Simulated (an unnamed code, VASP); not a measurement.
**HC2Cl5 in VASP and in the unnamed code**

```
CELL_PARAMETERS angstrom
9.98432 0.00000 0.00000
0.00000 10.19635 0.00000
0.00000 0.00000 5.96513
ATOMIC_POSITIONS crystal
H 0.26528 0.25000 0.81322
H 0.23472 0.75000 0.31322
H 0.76528 0.25000 0.68678
H 0.73472 0.75000 0.18678
C 0.05119 0.25000 0.83426
C 0.44881 0.75000 0.33426
C 0.55119 0.25000 0.66574
C 0.94881 0.75000 0.16574
C 0.18866 0.25000 0.94708
C 0.31134 0.75000 0.44708
C 0.68866 0.25000 0.55292
C 0.81134 0.75000 0.05292
Cl 0.04096 0.39068 0.66309
Cl 0.45904 0.60932 0.16309
Cl 0.54096 0.10932 0.83691
Cl 0.95904 0.89068 0.33691
Cl 0.95904 0.60932 0.33691
Cl 0.54096 0.39068 0.83691
Cl 0.45904 0.89068 0.16309
Cl 0.04096 0.10932 0.66309
Cl 0.92103 0.25000 0.03240
Cl 0.57897 0.75000 0.53240
Cl 0.42103 0.25000 0.46760
Cl 0.07897 0.75000 0.96760
Cl 0.21105 0.10824 0.10944
Cl 0.28895 0.89176 0.60944
Cl 0.71105 0.39176 0.39056
Cl 0.78895 0.60824 0.89056
Cl 0.78895 0.89176 0.89056
Cl 0.71105 0.10824 0.39056
Cl 0.28895 0.60824 0.60944
Cl 0.21105 0.39176 0.10944
```

Alike in both runs: functional LDA; k mesh 2 × 2 × 4; occupations gaussian, width 0.02 eV; no spin polarisation.

The unnamed code relaxed the structure, and its values are those at the end. VASP's run is a single point on that final structure, the one shown.

```csv
,VASP,unnamed code
version,VASP 6.6.1,unnamed code
potentials or method,"VASP PAW LDA potentials, release 64 (H, C, Cl)","scalar-relativistic, plane waves, PAW"
plane-wave cutoff (eV),520,420
valence electrons in the cell,176,176
```

|  | VASP | unnamed code | unnamed code less VASP |
| --- | --- | --- | --- |
| gap on the k mesh at the Fermi level (eV) | 4.35 | 4.29 | -0.059 |
| least direct gap on the mesh (eV) | 4.35 | 4.29 | -0.059 |
| pressure (GPa) | -0.3 | 0.0 | +0.30 |
| rms of the force components (eV/Å) | 0.052 | 0.002 | -0.0502 |

LDA's correlation is that of Perdew and Zunger in VASP and of Perdew and Wang (1992) in the unnamed code.

How long it took:

|  | VASP | unnamed code |
| --- | --- | --- |
| wall time | not given | 7.1 min |
| run on | 1 MPI rank | 8 threads |
| processor | AMD EPYC 7R13 (Zen 3) | Intel Xeon at 2.5 GHz (Skylake/Cascade Lake) |
| GPUs | 1 NVIDIA H100 GPU | none |
| launch command | `mpirun -np 1 vasp_std > vasp.out` | `dft run input.yaml --threads 8 --pin off --max-ram 22528MiB --backend cpu --events-out ev --progress --plain --runs-dir out` |

Each time is that of a single run on a host shared with other jobs, which can slow it. The unnamed code's time covers its whole relaxation, of 12 steps. The unnamed code was a development build.
